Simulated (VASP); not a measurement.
Wanted: the native input for a VASP 6.6.1 run.

* Task: single point
* Functional: r2SCAN
* Potentials or basis: VASP PAW PBE potentials, release 64 (Ti_sv, O)
* Cutoff: 520 eV
* k mesh: 10 × 10 × 10
* Occupations: gaussian, width 0.01 eV
* Spin: no spin polarisation
* Dipole correction: no
* Further INCAR settings: ALGO = Normal; EDIFF = 1e-07; NBANDS = 33

TiO2:

```xyz
6
Lattice="-1.8889 1.8889 4.7917 1.8889 -1.8889 4.7917 1.8889 1.8889 -4.7917" Properties=species:S:1:pos:R:3 pbc="T T T"
Ti    0.0000    0.0000    0.0000
Ti    0.0000    1.8889    2.3959
O     0.0000    0.0000    1.9865
O     0.0000    1.8889    4.3824
O     0.0000    1.8889    0.4094
O     0.0000    0.0000    7.5969
```

One way to write it, as run:

POSCAR

```
TiO2
1.0
   -1.8888992478      1.8888992478      4.7917228026
    1.8888992478     -1.8888992478      4.7917228026
    1.8888992478      1.8888992478     -4.7917228026
Ti O
2 4
Direct
    0.0000000000      0.0000000000      0.0000000000
    0.7500000000      0.2500000000      0.5000000000
    0.2072852571      0.2072852571      0.0000000000
    0.9572852571      0.4572852571      0.5000000000
    0.5427147429      0.0427147429      0.5000000000
    0.7927147429      0.7927147429      0.0000000000
```

INCAR.step1

```
ALGO = Normal ; EDIFF = 1E-4
ENCUT = 520 ; GGA = PE
ISMEAR = 0 ; LASPH = T
LCHARG = F ; LREAL = F
LWAVE = T ; NBANDS = 33
NELM = 80 ; PREC = Accurate
SIGMA = 0.01
```

INCAR.step2

```
ALGO = Normal ; EDIFF = 1E-7
ENCUT = 520 ; ISIF = 2
ISMEAR = 0 ; ISTART = 1
LASPH = T ; LCHARG = F
LMIXTAU = T ; LREAL = F
LWAVE = F ; METAGGA = R2SCAN
NBANDS = 33 ; NELM = 80
PREC = Accurate ; SIGMA = 0.01
```

KPOINTS

```
k-points
0
Gamma
  10 10 10
```

Potentials or basis: VASP PAW PBE potentials, release 64 (Ti_sv, O).

Launch:

```bash
$ cat potpaw_PBE.64/Ti_sv/POTCAR potpaw_PBE.64/O/POTCAR > POTCAR
$ cp INCAR.step1 INCAR
$ mpirun -np 1 vasp_std > vasp.out
$ cp INCAR.step2 INCAR
$ mpirun -np 1 vasp_std > vasp.out
```

Results of the run:

```json
{
  "Pressure": "1.2 GPa",
  "Largest force": "0.026 eV/Å",
  "Band gap on the k mesh": "2.56 eV (least direct gap 2.89 eV)"
}
```

Caveat: the PAW data sets were made with another functional, which shifts forces and pressure a little.

Wall time 29 min on 1 thread of Intel Xeon 8259CL, with other jobs on the host, peak memory 0.39 GiB.
